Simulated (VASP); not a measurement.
InSb2As3, 6 atoms in the cell. It takes space group P3m1 (No. 156, trigonal). The conventional cell has a = 4.126 Å, b = 4.126 Å, c = 10.028 Å, α = 90.00°, β = 90.00°, γ = 120.00°. In (site symmetry 3m) has 6 As at 2.82 to 2.99 Å within 3.7 Å. Within 3.8 Å of Sb (site symmetry 3m) lie 6 As at 2.86 to 2.97 Å. Within 3.8 Å of Sb (site symmetry 3m) lie 6 As at 2.85 to 2.99 Å. Within 3.8 Å of As (site symmetry 3m) lie 6 Sb at 2.86 to 2.99 Å. As (site symmetry 3m) has 3 In at 2.82 Å and 3 Sb at 2.97 Å within 3.7 Å. Within 3.8 Å of As (site symmetry 3m) lie 3 Sb at 2.85 Å and 3 In at 2.99 Å. 

| Quantity | Value |
| --- | --- |
| Program | VASP 6.6.1 |
| Task | single point |
| Functional | PBE |
| Potentials or basis | VASP PAW PBE potentials, release 64 (In_d, Sb, As) |
| Cutoff | 500 eV |
| k mesh | 5 × 5 × 2 |
| Occupations | gaussian, width 0.2 eV |
| Spin | no spin polarisation |
| Dipole correction | no |
| Further INCAR settings | ALGO = Normal; EDIFF = 1e-06; NBANDS = 28 |

Potentials or basis: VASP PAW PBE potentials, release 64 (In_d, Sb, As).

The run is started by

```console
$ cat potpaw_PBE.64/In_d/POTCAR potpaw_PBE.64/Sb/POTCAR potpaw_PBE.64/As/POTCAR > POTCAR
$ mpirun -np 1 vasp_std > vasp.out
```

Hardware: 1 thread of Intel Xeon 8481C (shared host).

Q: How long does it take, and how much memory?

A: Run time: 39 s on 1 thread of Intel Xeon 8481C, with other jobs on the host, peak memory 0.27 GiB. Counts: scf iterations 13, k points 10.
